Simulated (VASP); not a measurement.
## TiSO: single point with HSE06

System: TiSO, a slab with vacuum.

```
Ti O S
1.0
     3.16677    0.00000    0.00000
    -1.58338    2.74250    0.00000
     0.00000    0.00000   29.53605
Ti O S
1 1 1
Direct
  0.00000 0.00000 0.31361
  0.33333 0.66667 0.34021
  0.66667 0.33333 0.26032
```

```
Program             : VASP 6.6.1
Task                : single point
Functional          : HSE06
Potentials or basis : VASP PAW PBE potentials, release 64 (Ti_sv, O, S)
Cutoff              : 520 eV
k mesh              : 6 × 6 × 1
Occupations         : gaussian, width 0.01 eV
Spin                : no spin polarisation
```

| Property | Result |
| --- | --- |
| Largest force | 0.322 eV/Å |
| Band gap on the k mesh | 1.43 eV |

Forces in eV/Å, atoms in the order of the input:
```
Ti   0.000  0.000 -0.203
O    0.000  0.000 -0.119
S    0.000  0.000  0.322
```

Levels at points of the mesh, in eV from the valence-band top:
| k point | band 10 | band 11 | band 12 | band 13 | band 14 | band 15 |
| --- | --- | --- | --- | --- | --- | --- |
| (0.00, 0.00, 0.00) | -2.93 | 0.00 | 0.00 | 1.43 | 1.43 | 2.49 |
| (0.50, 0.00, 0.00) | -4.51 | -2.90 | -1.82 | 1.62 | 2.58 | 2.67 |

Run time: 44 min on 1 thread of Intel(R) Xeon(R) Platinum 8375C CPU @ 2.90GHz (Ice Lake), with other jobs on the host, peak memory 0.49 GiB.

Caveat: the PAW data sets were made with another functional, which shifts forces and pressure a little.
